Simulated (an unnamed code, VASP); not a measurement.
# One calculation of MgCd2Se3, two programs

```
CELL_PARAMETERS angstrom
4.33835 0.00000 0.00000
-2.16918 3.75712 0.00000
0.00000 0.00000 10.59602
ATOMIC_POSITIONS crystal
Mg 0.00000 0.00000 0.33101
Cd 0.33333 0.66667 0.00448
Cd 0.66667 0.33333 0.66394
Se 0.66667 0.33333 0.91662
Se 0.00000 0.00000 0.57620
Se 0.33333 0.66667 0.25776
```

Alike in both runs: task relaxation of cell and atoms; functional PBE; k mesh 6 × 6 × 4; occupations gaussian, width 0.02 eV; no spin polarisation.

```csv
,VASP,unnamed code
version,VASP 6.6.1,unnamed code
potentials or method,"VASP PAW PBE potentials, release 64 (Mg, Cd, Se)","scalar-relativistic, plane waves, PAW"
plane-wave cutoff (eV),600,420
valence electrons in the cell,44,98
```

|  | VASP | unnamed code | unnamed code less VASP |
| --- | --- | --- | --- |
| gap on the k mesh at the Fermi level, each at its own relaxed structure (eV) | 0.95 | 0.96 | +0.009 |
| relaxed volume (Å³/atom) | 28.86 | 28.79 | -0.078 |
| relaxed length of the cell vector where the two differ most in proportion (Å) | 10.607 | 10.596 | -0.0113 |

VASP's potentials hold 44 valence electrons a cell and the unnamed code's 98, so a difference there can come from the potentials and not from the codes.

Time and hardware:

- unnamed code: 13 s of wall time on 4 threads of an Arm Neoverse V2, started by `dft run input.yaml --threads 4 --pin off --max-ram 8192MiB --backend cpu --events-out ev --progress --plain --runs-dir out`.

Each time is that of a single run on a host shared with other jobs, which can slow it. The unnamed code's time covers its whole relaxation, of 2 steps. The unnamed code was a development build.
